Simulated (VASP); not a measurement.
Write the native input for VASP 6.6.1 that does the following.

| Quantity | Value |
| --- | --- |
| Task | single point |
| Functional | PBEsol |
| Potentials or basis | VASP PAW PBE potentials, release 64 (Rh_pv) |
| Cutoff | 500 eV |
| k mesh | 18 × 18 × 18 |
| Occupations | gaussian, width 0.1 eV |
| Spin | no spin polarisation |
| Dipole correction | no |
| Further INCAR settings | ALGO = Normal; EDIFF = 1e-06; NBANDS = 14 |

The structure of Rh lies in POSCAR:

```
Rh
1.0
    0.0000000000      1.8900916028      1.8900916028
    1.8900916028      0.0000000000      1.8900916028
    1.8900916028      1.8900916028      0.0000000000
Rh
1
Direct
    0.0000000000      0.0000000000      0.0000000000
```

One way to write it, as run:

INCAR

```
PREC = Accurate
ENCUT = 500
EDIFF = 1E-6
ISMEAR = 0
SIGMA = 0.1
LREAL = F
LASPH = T
NELM = 120
ALGO = Normal
ISIF = 2
LWAVE = F
LCHARG = F
GGA = PS
NBANDS = 14
GGA_COMPAT = F
```

KPOINTS

```
Automatic mesh
0
Gamma
  18 18 18
```

Potentials or basis: VASP PAW PBE potentials, release 64 (Rh_pv).

Launch:

```sh
$ cat potpaw_PBE.64/Rh_pv/POTCAR > POTCAR
$ mpirun -np 1 vasp_std > vasp.out
```

Results of the run:

```json
{
  "Pressure": "-0.1 GPa",
  "Band gap on the k mesh": "zero (an odd number of electrons rules out a gap without spin polarisation)"
}
```

Caveat: the PAW data sets were made with another functional, which shifts forces and pressure a little.

Run time: 26 s on 1 thread of Intel(R) Xeon(R) Processor (Emerald Rapids) (shared host), peak memory 0.15 GiB.
